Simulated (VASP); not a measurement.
System: O2CH2, in a box.

```xyz
5
Lattice="12.6897 0.0000 0.0000 0.0000 13.1897 0.0000 0.0000 0.0000 13.6897" Properties=species:S:1:pos:R:3 pbc="T T T"
O     6.7958    6.5802    5.9637
O     6.3282    5.4001    7.8129
C     6.2867    6.4408    7.2169
H     6.6593    7.4981    5.6657
H     5.8381    7.3767    7.6191
```

Base run:

- Program: VASP 6.6.1
- Functional: RPBE
- Potentials or basis: VASP PAW PBE potentials, release 64 (O, C, H)
- Cutoff: 520 eV
- k mesh: 1 × 1 × 1
- Occupations: gaussian, width 0.005 eV
- Spin: no spin polarisation

Its results: gap between the frontier levels 5.31 eV; largest force 0.963 eV/Å.

**Question.** After a change of settings the same cell gave: gap between the frontier levels 5.88 eV; largest force 0.351 eV/Å. Which change was it?
A. functional from RPBE to revPBE; dispersion from none to D3(BJ)
B. functional from RPBE to r2SCAN; cutoff from 520 eV to 580 eV; further incar settings from ALGO = Normal; EDIFF = 1e-06; NBANDS = 17; NELMDL = -8 to ALGO = Normal; EDIFF = 1e-06; NBANDS = 17
C. functional from RPBE to PBE; dispersion from none to D3(BJ)
D. functional from RPBE to PBE

**Answer.** B.

Caveats: the PAW data sets were made with another functional, which shifts forces and pressure a little.

Cost: 8 timed runs behind this (inputs of 5 atoms) took 1.9 to 16 min of wall time each (median 3.4 min), on one MPI rank of Intel Xeon Platinum 8375C (Ice Lake). For example: PBE single point, 2.8 min; PBE+D3(BJ) single point, 3.3 min; PBE+D4 single point, 3.5 min; r2SCAN single point, 16 min. This isn't a like-for-like benchmark. The hosts were shared with other jobs.
